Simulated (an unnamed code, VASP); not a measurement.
HfTe2 in VASP and in the unnamed code

```xyz
9
Lattice="3.9826 0.0000 0.0000 -1.9913 3.4491 0.0000 0.0000 0.0000 57.4306" Properties=species:S:1:pos:R:3 pbc="T T T"
Te    1.9913    1.1497   17.8574
Te    0.0000    2.2994   21.3936
Te    1.9913    1.1497   25.0463
Te    0.0000    2.2994   28.5843
Te    1.9913    1.1497   32.2370
Te    0.0000    2.2994   35.7732
Hf    0.0000    0.0000   19.6273
Hf    0.0000    0.0000   26.8153
Hf    0.0000    0.0000   34.0033
```

Alike in both runs: functional PBE; k mesh 12 × 12 × 1; occupations gaussian, width 0.05 eV; no spin polarisation.

The unnamed code relaxed the structure, and its values are those at the end. VASP's run is a single point on that final structure, the one shown.

|  | VASP | unnamed code |
| --- | --- | --- |
| version | VASP 6.6.1 | unnamed code |
| potentials or method | VASP PAW PBE potentials, release 64 (Te, Hf_pv), cutoff 400 eV | plane-wave PAW, scalar-relativistic |
| valence electrons in the cell | 66 | 174 |

```csv
,VASP,unnamed code,unnamed code less VASP
rms of the force components (eV/Å),0.012,0.000,-0.0123
```

The functional is the same, so the differences come from potentials, cutoffs and numerics. VASP's potentials hold 66 valence electrons a cell and the unnamed code's 174, so a difference there can come from the potentials and not from the codes. The unnamed code's warnings: slab cell height set.

Neither program's run includes spin-orbit coupling.

Time and hardware:

- unnamed code: 5.1 min of wall time on 4 threads of an Arm Neoverse V1, started by `dft run input.yaml --threads 4 --pin off --max-ram 14336MiB --backend cpu --events-out ev --progress --plain --runs-dir out`.

Each run was timed once on a shared host, so it is rough. The unnamed code's time covers its whole relaxation, of 9 steps. The unnamed code was a development build. These times show the scale of the cost.
